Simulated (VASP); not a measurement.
A run of VASP 6.6.1 is set up as follows.

INCAR

```
SYSTEM = Ca
  PREC = Accurate
  ENCUT = 520
  EDIFF = 1E-6
  ISMEAR = 0
  SIGMA = 0.1
  LREAL = .FALSE.
  LASPH = .TRUE.
  NELM = 80
  ALGO = Normal
  ISIF = 2
  LWAVE = .FALSE.
  LCHARG = .FALSE.
  GGA = PE
  NBANDS = 17
```

Contents of KPOINTS:

```
regular mesh
0
G
  4 4 3
  0 0 0
```

POSCAR

```
Ca
1.0
    1.9712759950     -3.3954901800      0.0000000000
    1.9712759950      3.3954901800      0.0000000000
    0.0000000000      0.0000000000      6.5091117400
Ca
2
Direct
    0.8355866000      0.1644134000      0.2500000000
    0.1644134000      0.8355866000      0.7500000000
```

Potentials or basis: VASP PAW PBE potentials, release 64 (Ca_sv).

Command:

```sh
$ cat potpaw_PBE.64/Ca_sv/POTCAR > POTCAR
$ mpirun -np 1 vasp_std > vasp.out
```

Question: Estimate the band gap on the k mesh.

Answer: Zero (bands 10 and 11 overlap by 0.56 eV).

Question: Predict the pressure.

Answer: -0.4 GPa.

Question: What does it give for the largest force?

Answer: 0.018 eV/Å.

Forces in eV/Å, atoms in the order of the input:
```
Ca   0.000  0.018  0.000
Ca   0.000 -0.018  0.000
```

Caveat: the k points lie up to 0.46 Å⁻¹ apart, too coarse for converged energies and pressures of a metal.

The PBE single point behind this (2 atoms in its input) took 12 s of wall time on one MPI rank of AMD EPYC 9R45 (Zen 5). The host was shared, so the time is rough.
